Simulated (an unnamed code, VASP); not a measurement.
Given: the input of a run of the unnamed code on SiNi.

Contents of input.yaml:

```yaml
crystal:
  lattice:
    - [3.0004866984, 0.0, 0.0]
    - [0.0, 3.3446619823, 0.0]
    - [0.0, 0.0, 4.7691846927]
  atoms:
    - { symbol: Ni, position: [0.5, 0.5, 0.34249559], spin: 1.0 }
    - { symbol: Ni, position: [0.0, 0.0, 0.65750441], spin: 1.0 }
    - { symbol: Si, position: [0.5, 0.5, 0.84314316] }
    - { symbol: Si, position: [0.0, 0.0, 0.15685684] }
hamiltonian:
  xc: rpbe
  pseudopotentials: { kind: paw }
magnetization:
  spin_polarized: true
kpoints:
  mp_grid: { grid: [9, 8, 6] }
scf:
  occupations: { method: fermi_dirac, width: 0.05 }
output:
  forces: true
  stress: true
  eigenvalues: true
```

Potentials or basis: unnamed-code PAW.

Run with:

```console
$ dft run input.yaml --threads 2 --pin off --max-ram 5632MiB --backend cpu --events-out ev --progress --plain --runs-dir out
```

Set up the same calculation for VASP 6.6.1. Potentials there: VASP PAW PBE potentials, release 64 (Ni, Si).

As run (the cutoff follows the program's own potentials):

File INCAR:

```
  PREC = Accurate
  ENCUT = 520
  EDIFF = 1E-6
  ISMEAR = -1
  SIGMA = 0.05
  LREAL = False
  LASPH = True
  NELM = 150
  ALGO = Normal
  ISIF = 2
  LWAVE = False
  LCHARG = True
  ISPIN = 2
  MAGMOM = 1 1 0 0
  LORBIT = 11
  LMAXMIX = 4
  GGA = RP
  LELF = True
  LVHAR = True
  NBANDS = 26
```

Contents of KPOINTS:

```
regular mesh
0
Gamma
  9 8 6
```

Contents of POSCAR:

```
SiNi
1.0
    3.0004866984      0.0000000000      0.0000000000
    0.0000000000      3.3446619823      0.0000000000
    0.0000000000      0.0000000000      4.7691846927
Ni Si
2 2
Direct
    0.5000000000      0.5000000000      0.3424955900
    0.0000000000      0.0000000000      0.6575044100
    0.5000000000      0.5000000000      0.8431431600
    0.0000000000      0.0000000000      0.1568568400
```

Potentials or basis: VASP PAW PBE potentials, release 64 (Ni, Si).

Command:

```console
$ cat potpaw_PBE.64/Ni/POTCAR potpaw_PBE.64/Si/POTCAR > POTCAR
$ mpirun -np 1 vasp_std > vasp.out
```

Both were run:

|  | VASP | unnamed code | unnamed code less VASP |
| --- | --- | --- | --- |
| gap on the k mesh at the Fermi level (eV) | none | none | - |
| pressure (GPa) | -0.8 | -0.7 | +0.11 |
| traceless stress, the component that is largest in VASP (GPa) | -1.32 | -1.52 | -0.200 |
| rms of the force components (eV/Å) | 0.035 | 0.034 | -0.0006 |
| net moment per atom (μB) | 0.00 | 0.00 | 0.000 |

VASP's potentials were made for PBE, not for RPBE. Atom by atom the forces differ by 0.006 eV/Å (rms over components). A gap of «none» marks a metal or a gap that the smearing closes. With one functional, cell and mesh, what is left measures potentials, basis and numerics. VASP's potentials hold 28 valence electrons a cell and the unnamed code's 44, so a difference there can come from the potentials and not from the codes.

Time and hardware:

- unnamed code: 11 s of wall time on 2 threads of an Arm Neoverse V2, started by `dft run input.yaml --threads 2 --pin off --max-ram 5632MiB --backend cpu --events-out ev --progress --plain --runs-dir out`.

Each time is that of a single run on a shared host, so it is rough. A time includes anything else that the run computed. The unnamed code was a development build.
